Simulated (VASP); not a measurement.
# Al (I4/mmm) in VASP: notebook

Al is run at these levels: r2SCAN; tasks: single point.

Program: VASP 6.6.1. These are calculated values, not measurements. Logs are shortened: lines on timing, memory, paths and dates and some standing lists are left out, and cuts for length are marked.

## Step 1: The cell of the first run

Symmetry: I4/mmm, No. 139, tetragonal system. Conventional cell: a = 3.109 Å, b = 3.109 Å, c = 3.430 Å, α = 90.00°, β = 90.00°, γ = 90.00°. Al (site symmetry 4/mmm) has 14 Al at 2.79 to 3.43 Å within 3.7 Å.

## Step 2: Single point, r2SCAN

The input, POSCAR:

```
Al
1.0
    0.0000000000      2.1987440765      1.7150203797
    2.1987440765      0.0000000000      1.7150203797
    2.1987440765      2.1987440765      0.0000000000
Al
1
Direct
    0.0000000000      0.0000000000      0.0000000000
```

The input, INCAR.step1:

```
SYSTEM = Al
PREC = Accurate
ENCUT = 520
ISMEAR = 0
SIGMA = 0.2
LREAL = .False.
LASPH = .True.
NELM = 60
NBANDS = 8
GGA = PE
ALGO = Normal
EDIFF = 1E-4
LWAVE = .True.
LCHARG = .False.
```

The input, INCAR.step2:

```
SYSTEM = Al
PREC = Accurate
ENCUT = 520
EDIFF = 1E-7
ISMEAR = 0
SIGMA = 0.2
LREAL = .False.
LASPH = .True.
NELM = 60
ALGO = Normal
ISIF = 2
LWAVE = .False.
LCHARG = .False.
METAGGA = R2SCAN
LMIXTAU = .True.
NBANDS = 8
ISTART = 1
```

The input, KPOINTS:

```
regular mesh
0
Gamma
  22 22 22
  0 0 0
```

Potentials or basis: VASP PAW PBE potentials, release 64 (Al).

Launch:

```console
> cat potpaw_PBE.64/Al/POTCAR > POTCAR
> cp INCAR.step1 INCAR
> mpirun -np 1 vasp_std > vasp.out
> cp INCAR.step2 INCAR
> mpirun -np 1 vasp_std > vasp.out
```

OUTCAR:

```text
SYSTEM = Al
   PREC = Accurate
   ENCUT = 520
   EDIFF = 1E-7
   ISMEAR = 0
   LREAL = .False.
   LASPH = .True.
   NELM = 60
   ISIF = 2
   METAGGA = R2SCAN
   ISTART = 1

 ion  position               nearest neighbor table
   1  0.000  0.000  0.000-

  LATTYP: Found a body centered tetragonal cell.
 ALAT       =     3.1094936932
 C/A-ratio  =     1.1030865787

  Lattice vectors:

 A1 = (   0.0000000000,  -2.1987440765,  -1.7150203797)
 A2 = (   0.0000000000,   2.1987440765,  -1.7150203797)
 A3 = (   2.1987440765,   0.0000000000,   1.7150203797)

Analysis of symmetry for initial positions (statically):
=====================================================================
 Subroutine PRICEL returns:
 Original cell was already a primitive cell.

 Routine SETGRP: Setting up the symmetry group for a
 body centered tetragonal supercell.

 Subroutine GETGRP returns: Found 16 space group operations
 (whereof 16 operations were pure point group operations)
 out of a pool of 16 trial point group operations.

The static configuration has the point symmetry D_4h.

Analysis of symmetry for dynamics (positions and initial velocities):
=====================================================================
 Subroutine PRICEL returns:
 Original cell was already a primitive cell.

 Routine SETGRP: Setting up the symmetry group for a
 body centered tetragonal supercell.

 Subroutine GETGRP returns: Found 16 space group operations
 (whereof 16 operations were pure point group operations)
 out of a pool of 16 trial point group operations.

The dynamic configuration has the point symmetry D_4h.

 Subroutine INISYM returns: Found 16 space group operations
 (whereof 16 operations are pure point group operations),
 and found     1 'primitive' translations

----------------------------------------------------------------------------------------

                                     Primitive cell

  volume of cell :      16.5824

  direct lattice vectors                    reciprocal lattice vectors
     0.000000000  2.198744077  1.715020380    -0.227402546  0.227402546  0.291541725
     2.198744077  0.000000000  1.715020380     0.227402546 -0.227402546  0.291541725
     2.198744077  2.198744077  0.000000000     0.227402546  0.227402546 -0.291541725

  length of vectors
     2.788506844  2.788506844  3.109493693     0.434074202  0.434074202  0.434074202

  position of ions in fractional coordinates (direct lattice)
     0.000000000  0.000000000  0.000000000

  ion indices of the primitive-cell ions
   primitive index   ion index
                 1           1

----------------------------------------------------------------------------------------

 KPOINTS: regular mesh

Automatic generation of k-mesh.
 Grid dimensions read from file:
 generate k-points for:   22   22   22

 Generating k-lattice:

  Cartesian coordinates                     Fractional coordinates (reciprocal lattice)
    -0.010336479  0.010336479  0.013251897     0.045454545  0.000000000  0.000000000
     0.010336479 -0.010336479  0.013251897     0.000000000  0.045454545  0.000000000
     0.010336479  0.010336479 -0.013251897     0.000000000  0.000000000  0.045454545

  Length of vectors
     0.019730646  0.019730646  0.019730646

  Shift w.r.t. Gamma in fractional coordinates (k-lattice)
     0.000000000  0.000000000  0.000000000

 Subroutine IBZKPT returns following result:
 ===========================================

 Found    834 irreducible k-points:

 Following reciprocal coordinates:
            Coordinates               Weight
  0.000000  0.000000  0.000000      1.000000
  0.045455  0.000000  0.000000      8.000000
  0.090909  0.000000  0.000000      8.000000
  0.136364  0.000000  0.000000      8.000000
  0.181818  0.000000  0.000000      8.000000
  0.227273  0.000000  0.000000      8.000000
[... 16 lines left out ...]
  0.500000  0.045455  0.000000      8.000000
 -0.454545  0.045455  0.000000      8.000000
 [... further k-points ...]
   k-points           NKPTS =    834   k-points in BZ     NKDIM =    834   number of bands    NBANDS=      8
   number of dos      NEDOS =    301   number of ions     NIONS =      1
   total plane-waves  NPLWV =  13824
   dimension x,y,z NGX =    24 NGY =   24 NGZ =   24
   dimension x,y,z NGXF=    48 NGYF=   48 NGZF=   48
   ions per type =               1
   NGX,Y,Z   is equivalent  to a cutoff of  14.31, 14.31, 12.83 a.u.
   NGXF,Y,Z  is equivalent  to a cutoff of  28.62, 28.62, 25.66 a.u.
 SYSTEM =  Al
   PREC   = accura    normal or accurate (medium, high low for compatibility)
   ISTART =      1    job   : 0-new  1-cont  2-samecut
   ICHARG =      0    charge: 1-file 2-atom 10-const
   ISPIN  =      1    spin polarized calculation?
   LNONCOLLINEAR =      F non collinear calculations
   LSORBIT =      F    spin-orbit coupling
   LASPH  =      T    aspherical Exc in radial PAW
   ENCUT  =  520.0 eV  38.22 Ry    6.18 a.u.   5.18  5.18  5.78*2*pi/ulx,y,z
   NELM   =     60;   NELMIN=  2; NELMDL=  0     # of ELM steps
   EDIFF  = 0.1E-06   stopping-criterion for ELM
   LREAL  =      F    real-space projection
   EDIFFG = 0.1E-05   stopping-criterion for IOM
   NSW    =      0    number of steps for IOM
   IBRION =     -1    ionic relax: 0-MD 1-quasi-New 2-CG
   NFREE  =      0    steps in history (QN), initial steepest desc. (CG)
   ISIF   =      2    stress and relaxation
   ISYM   =      2    0-nonsym 1-usesym 2-fastsym
   POTIM  = 0.5000    time-step for ionic-motion
   TEBEG  =    0.0;   TEEND  =   0.0 temperature during run
   PSTRESS=    0.0 pullay stress
   NELECT =       3.0000    total number of electrons
   NUPDOWN=      -1.0000    fix difference up-down
   EMIN   =  10.00;   EMAX   =-10.00  energy-range for DOS
   EFERMI =   0.00;   METHOD = LEGACY
   ISMEAR =     0;   SIGMA  =   0.20  broadening in eV -4-tet -1-fermi 0-gaus
   EFERMI_NEDOS =   21; number of points for ismear=-14 and -15
   IALGO  =     38    algorithm
   IMIX   =      4    mixing-type and parameters
     AMIX     =   0.40;   BMIX     =  1.00
     AMIX_MAG =   1.60;   BMIX_MAG =  1.00
  volume/ion in A,a.u.               =      16.58       111.90
  Fermi-wavevector in a.u.,A,eV,Ry     =   0.925903  1.749704 11.664236  0.857297
  Thomas-Fermi vector in A             =   2.051808
   LORBIT       =      0    0 simple, 1 ext, 2 COOP (PROOUT), +10 PAW based schemes
   METAGGA = R2SCAN    functional components
   LHFCALC =     F    Hartree Fock is set to
   AEXX    =    0.0000 exact exchange contribution
   IVDW    =     0    specifies the selected vdW correction
   LEPSILON=     F    determine dielectric tensor
   LRPA    =     F    only Hartree local field effects (RPA)
 non-spin polarized calculation
 Gauss-broadening in eV      SIGMA  =   0.20
  energy-cutoff  :      520.00
  volume of cell :       16.58
 maximum number of plane-waves:       458
 NGX is ok and might be reduce to    24

 number of electron       3.0000000 magnetization

 Free energy of the ion-electron system (eV)
  ---------------------------------------------------
  ext. energy  EPLUGINS =         0.00000000
  ---------------------------------------------------
  free energy    TOTEN  =        -6.64012550 eV

  energy without entropy =       -6.63231729  energy(sigma->0) =       -6.63622140

 E-fermi :   7.9654     XC(G=0): -10.9031

 val. band max:        7.9639905901   @ k =  -0.3182   0.3636   0.2273
 cond. band min:       7.9687348090   @ k =  -0.3182   0.1364   0.4545
 fundamental gap:      0.0047442189
 Fermi energy:         7.9654334846

 k-point     1 :       0.0000    0.0000    0.0000
  band No.  band energies     occupation
      1      -3.8462      2.00000
      2      21.3489      0.00000
      3      21.3489      0.00000
      4      23.2478      0.00000
      5      23.6765      0.00000
      6      23.7887      0.00000
      7      23.7887      0.00000
      8      23.8080      0.00000

 k-point     2 :       0.0455    0.0000    0.0000
  band No.  band energies     occupation
      1      -3.7848      2.00000
      2      20.5215      0.00000
      3      21.0483      0.00000
      4      22.9726      0.00000
      5      23.2025      0.00000
      6      23.5399      0.00000
      7      24.3281      0.00000
      8      24.3745      0.00000

 k-point     3 :       0.0909    0.0000    0.0000
  band No.  band energies     occupation
      1      -3.6009      2.00000
      2      18.8029      0.00000
      3      20.4301      0.00000
      4      22.3380      0.00000
      5      22.4724      0.00000
      6      23.9245      0.00000
      7      24.4594      0.00000
      8      25.3429      0.00000

 k-point     4 :       0.1364    0.0000    0.0000
  band No.  band energies     occupation
      1      -3.2949      2.00000
      2      16.8661      0.00000
      3      19.7708      0.00000
      4      21.6387      0.00000
      5      21.7853      0.00000
      6      23.8608      0.00000
      7      24.5591      0.00000
      8      25.3673      0.00000

 k-point     5 :       0.1818    0.0000    0.0000
  band No.  band energies     occupation
      1      -2.8675      2.00000
      2      14.9130      0.00000
      3      19.1610      0.00000
      4      20.8129      0.00000
      5      21.2728      0.00000
      6      23.2874      0.00000
      7      24.7443      0.00000
      8      25.8302      0.00000

 k-point     6 :       0.2273    0.0000    0.0000
  band No.  band energies     occupation
      1      -2.3198      2.00000
      2      13.0077      0.00000
      3      18.6301      0.00000
      4      20.0478      0.00000
      5      20.8036      0.00000
      6      22.6495      0.00000
      7      24.9901      0.00000
      8      26.5441      0.00000

 k-point     7 :       0.2727    0.0000    0.0000
  band No.  band energies     occupation
      1      -1.6532      2.00000
      2      11.1764      0.00000
      3      18.1897      0.00000
      4      19.3674      0.00000
      5      20.3917      0.00000
      6      22.0584      0.00000
      7      25.3284      0.00000
      8      27.3856      0.00000
[... 133 lines left out ...]
 k-point    20 :       0.3636    0.0455    0.0000
  band No.  band energies     occupation
      1      -0.0044      2.00000
      2       7.9953      0.83251
      3      16.5027      0.00000
      4      18.9126      0.00000
      5      19.5669      0.00000
      6      22.0861      0.00000
      7      27.0999      0.00000
      8      28.4093      0.00000

 k-point    21 :       0.4091    0.0455    0.0000
  band No.  band energies     occupation
      1       0.9948      2.00000
      2       6.4381      2.00000
      3      16.3459      0.00000
      4      18.7563      0.00000
      5      19.1823      0.00000
      6      21.7140      0.00000
      7      27.6693      0.00000
      8      28.9116      0.00000

 k-point    22 :       0.4545    0.0455    0.0000
  band No.  band energies     occupation
      1       2.0974      2.00000
      2       4.9917      2.00000
      3      16.2939      0.00000
      4      18.7048      0.00000
      5      18.9002      0.00000
      6      21.4194      0.00000
      7      27.3536      0.00000
      8      29.5145      0.00000

 k-point    23 :       0.5000    0.0455    0.0000
  band No.  band energies     occupation
      1       3.1630      2.00000
      2       3.7973      2.00000
      3      16.3475      0.00000
      4      18.7214      0.00000
      5      18.7591      0.00000
      6      21.2089      0.00000
      7      26.5930      0.00000
      8      30.3584      0.00000

 k-point    24 :      -0.4545    0.0455    0.0000
  band No.  band energies     occupation
      1       2.3227      2.00000
      2       4.7240      2.00000
      3      16.5068      0.00000
      4      18.6462      0.00000
      5      18.9192      0.00000
      6      21.0818      0.00000
      7      25.8223      0.00000
      8      31.1675      0.00000

 [... further k-points ...]

------------------------ aborting loop because EDIFF is reached ----------------------------------------

  FORCE on cell =-STRESS in cart. coord.  units (eV):
  Direction    XX          YY          ZZ          XY          YZ          ZX
  --------------------------------------------------------------------------------------
  -------------------------------------------------------------------------------------
  Total       -0.3932647     -0.3932647      0.0974764      0.0000000      0.0000000      0.0000000
  in kB      -37.9967849    -37.9967849      9.4180553      0.0000000      0.0000000      0.0000000
  external PRESSURE =     -22.1918381 kB  Pullay stress =       0.0000000 kB

 VOLUME and BASIS-vectors are now :
 -----------------------------------------------------------------------------
  energy-cutoff  :      520.00
  volume of cell :       16.58
      direct lattice vectors                 reciprocal lattice vectors
     0.000000000  2.198744077  1.715020380    -0.227402546  0.227402546  0.291541725
     2.198744077  0.000000000  1.715020380     0.227402546 -0.227402546  0.291541725
     2.198744077  2.198744077  0.000000000     0.227402546  0.227402546 -0.291541725

 POSITION                                       TOTAL-FORCE (eV/Angst)
 -----------------------------------------------------------------------------------
      0.00000      0.00000      0.00000         0.000000      0.000000     -0.000000
 -----------------------------------------------------------------------------------
    total drift:                               -0.000000     -0.000000      0.000000

  FREE ENERGIE OF THE ION-ELECTRON SYSTEM (eV)
  ---------------------------------------------------
  free  energy   TOTEN  =        -6.6401255030 eV

  energy  without entropy=       -6.6323172895  energy(sigma->0) =       -6.63622140
```

Run time: 4.6 min. Hardware: 1 thread of AMD EPYC 9R45 (Zen 5), shared host; peak memory 0.18 GiB.

Results:

| Quantity | Value |
| --- | --- |
| Free energy | -6.6401 eV |
| Pressure | -2.2 GPa |
| Band gap on the k mesh | zero (an odd number of electrons rules out a gap without spin polarisation) |

Stress tensor (GPa, compression positive):
```
-3.80  0.00  0.00
 0.00 -3.80  0.00
 0.00  0.00  0.94
```

Caveat: the PAW data sets were made with another functional, which shifts forces and pressure a little.

[end of part 1 of 3]
